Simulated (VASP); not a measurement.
Ti2SiSe2, 5 atoms in the cell. The structure is hexagonal, space group P6/mmm (No. 191). Conventional cell: a = 4.103 Å, b = 4.103 Å, c = 8.415 Å, α = 90.00°, β = 90.00°, γ = 120.00°. Ti (site symmetry -6m2) has 3 Ti at 2.37 Å and 6 Se at 2.83 Å within 3.1 Å. Within 3.5 Å of Si (site symmetry 6/mmm) lie 2 Se at 2.67 Å. Se (site symmetry 6mm) has 1 Si at 2.67 Å and 6 Ti at 2.83 Å and 1 Se at 3.08 Å within 3.5 Å. The cell was generated, and may not be a known phase.

| Item | Value |
| --- | --- |
| Program | VASP 6.6.1 |
| Task | relaxation of cell and atoms |
| Functional | PBE |
| Potentials or basis | VASP PAW PBE potentials, release 64 (Ti_sv, Si, Se) |
| Cutoff | 600 eV |
| k mesh | 12 × 12 × 6 |
| Occupations | gaussian, width 0.1 eV |
| Spin | no spin polarisation |
| Dipole correction | no |
| Further INCAR settings | ALGO = Normal; EDIFF = 1e-06; IBRION = 2; EDIFFG = -0.01; NSW = 100; ISIF = 3 |

Potentials or basis: VASP PAW PBE potentials, release 64 (Ti_sv, Si, Se).

Command:

```sh
$ cat potpaw_PBE.64/Ti_sv/POTCAR potpaw_PBE.64/Si/POTCAR potpaw_PBE.64/Se/POTCAR > POTCAR
$ mpirun -np 1 vasp_std > vasp.out
```

Hardware: 1 thread of AMD EPYC 9R45 96-Core Processor (Zen 5) (shared host).

Problem. How long does it take, and how much memory?

Solution. Wall time 5.2 min on 1 thread of AMD EPYC 9R45 96-Core Processor (Zen 5) (shared host), peak memory 0.46 GiB. Counts: scf iterations 20, k points 76, ion steps 2.
